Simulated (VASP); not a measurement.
**TiB2: elastic constants with PBEsol**

The system is TiB2.

```
CELL_PARAMETERS angstrom
3.01368 0.00000 0.00000
-1.50684 2.60993 0.00000
0.00000 0.00000 3.18060
ATOMIC_POSITIONS crystal
Ti 0.00000 0.00000 0.00000
B 0.33333 0.66667 0.50000
B 0.66667 0.33333 0.50000
```

```
Program                   : VASP 6.6.1
Task                      : elastic constants
Functional                : PBEsol
Potentials or basis       : VASP PAW PBE potentials, release 64 (Ti_sv, B)
Cutoff                    : 600 eV
k mesh                    : 16 × 16 × 14
Occupations               : fermi-dirac, width 0.05 eV
Spin                      : no spin polarisation
Dipole correction         : no
Ions in elastic constants : relaxed
Further INCAR settings    : ALGO = Normal; EDIFF = 1e-08; IBRION = 6; POTIM = 0.015; NSW = 1; ISIF = 3
```

```
Voigt bulk modulus            : 273 GPa
Highest phonon frequency at Γ : 915 cm⁻¹
```

Phonon frequencies in cm⁻¹ (negative: imaginary):
```tsv
q point	frequencies
(0.000, 0.000, 0.000)	0 0 0 530 530 534 568 915 915
```

Elastic tensor in Voigt notation (GPa, in the Cartesian axes of the cell as first typed):
```
691  71 111   0   0   0
 71 691 111   0   0   0
111 111 486   0   0   0
  0   0   0 281   0   0
  0   0   0   0 281   0
  0   0   0   0   0 310
```

Clamped-ion elastic tensor (GPa):
```
696  65 111   0   0   0
 65 696 111   0   0   0
111 111 486   0   0   0
  0   0   0 281   0   0
  0   0   0   0 281   0
  0   0   0   0   0 315
```

Run time: 31 min on 1 thread of AMD EPYC 9R45 96-Core Processor (Zen 5) (shared host), peak memory 0.8 GiB.

Note on the elastic constants: the cell is under a pressure of 1.3 GPa, the mean of the first three numbers on OUTCAR's first "in kB" line. With IBRION = 6, VASP's tables follow a convention in which the nine constants of the upper-left block (C11, C12, …, C33) lack the cell's pressure, while stability, moduli and sound speeds follow from the slopes of stress against strain, which include it. So 1.3 GPa was added to those nine, and the others, such as C44, are unchanged. That makes C11 691 GPa in place of 689, and the Voigt bulk modulus 273 GPa in place of 271.

Caveat: the cell is under stress, which shifts elastic constants; the PAW data sets were made with another functional, which shifts forces and pressure a little.
